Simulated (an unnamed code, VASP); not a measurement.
**One calculation of CdSe, two programs**

```
Cd Se
1.0
     4.29732    0.00000    0.00000
    -2.14866    3.72159    0.00000
     0.00000    0.00000    7.00588
Cd Se
2 2
Direct
  0.33333 0.66667 0.99952
  0.66667 0.33333 0.49952
  0.33333 0.66667 0.37548
  0.66667 0.33333 0.87548
```

Change from the starting cell: hydrostatic strain -1.0%.

Alike in both runs: task single point; functional r2SCAN; k mesh 12 × 12 × 4; occupations fermi-dirac, width 0.02 eV; non-collinear spin, spin-orbit coupling.

|  | VASP | unnamed code |
| --- | --- | --- |
| version | VASP 6.6.1 | unnamed code |
| potentials or method | VASP PAW PBE potentials, release 64 (Cd, Se) | plane waves, PAW |
| plane-wave cutoff (eV) | 550 | 500 |
| valence electrons in the cell | 36 | 72 |

The unnamed code gave:

| Property | Result |
| --- | --- |
| pressure (GPa) | 1.6 |

Q: Which values does VASP return?

A: Pressure (GPa): 1.9.

VASP's potentials were made for PBE, not for r2SCAN. The functional is the same, so the differences come from potentials, cutoffs and numerics. VASP's potentials hold 36 valence electrons a cell and the unnamed code's 72, so a difference there can come from the potentials and not from the codes.

Cost of the runs:

|  | VASP | unnamed code |
| --- | --- | --- |
| wall time | not given | 13 s |
| run on | 4 cores (one MPI rank each) | 2 threads |
| processor | virtual AMD Turin | AMD EPYC 7R13 (Zen 3) |
| GPUs | none | 1 NVIDIA H100 GPU |
| launch command | `mpirun -np 4 vasp_ncl > vasp.out` | not recorded |

Each time is that of a single run on a host shared with other jobs, which can slow it. A run may also have computed things that aren't shown. The unnamed code was a development build.
